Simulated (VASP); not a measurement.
Runs of VASP 6.6.1 on C. The structure is that of space group Pm-3m (No. 221), or close to it. The cells are those of the table. 

```tsv
task	cell	k mesh	gap on the mesh (eV)	pressure (GPa)
single point	a = 1.776 Å, 1 atom	15 × 15 × 15	none	(a)
electric field gradients	a = 1.776 Å, 1 atom	15 × 15 × 15, shifted	none	-3.1
single point	a = 1.847, b = 1.847, c = 1.776 Å, 1 atom	15 × 15 × 15	none	-22.5
single point	a = 1.776 Å, angles 91.1°, 1 atom	15 × 15 × 15	none	0.2
electric field gradients	a = 1.847, b = 1.847, c = 1.776 Å, 1 atom	15 × 15 × 15	none	-22.5
electric field gradients	a = 1.776 Å, angles 91.1°, 1 atom	15 × 15 × 15	none	0.2
electric field gradients	a = 1.799 Å, 1 atom	15 × 15 × 15	none	-11.1
```

Alike in all rows: level PBE; potentials or basis VASP PAW PBE potentials, release 64 (C); no spin polarisation; cutoff (eV) 520; smearing fermi-dirac 0.03 eV.

Q: Fill in the values left out.

A: (a) 0.1.

A gap of «none» marks levels without a gap at the run's occupations.

Run times: 7 timed runs behind this took 2.9 to 11 s of wall time each (median 6.6 s), on one MPI rank of AMD EPYC 9R45 (Zen 5) or Intel Xeon 8259CL. Launch command: `mpirun -np 1 vasp_std > vasp.out`. The hosts were shared with other jobs.
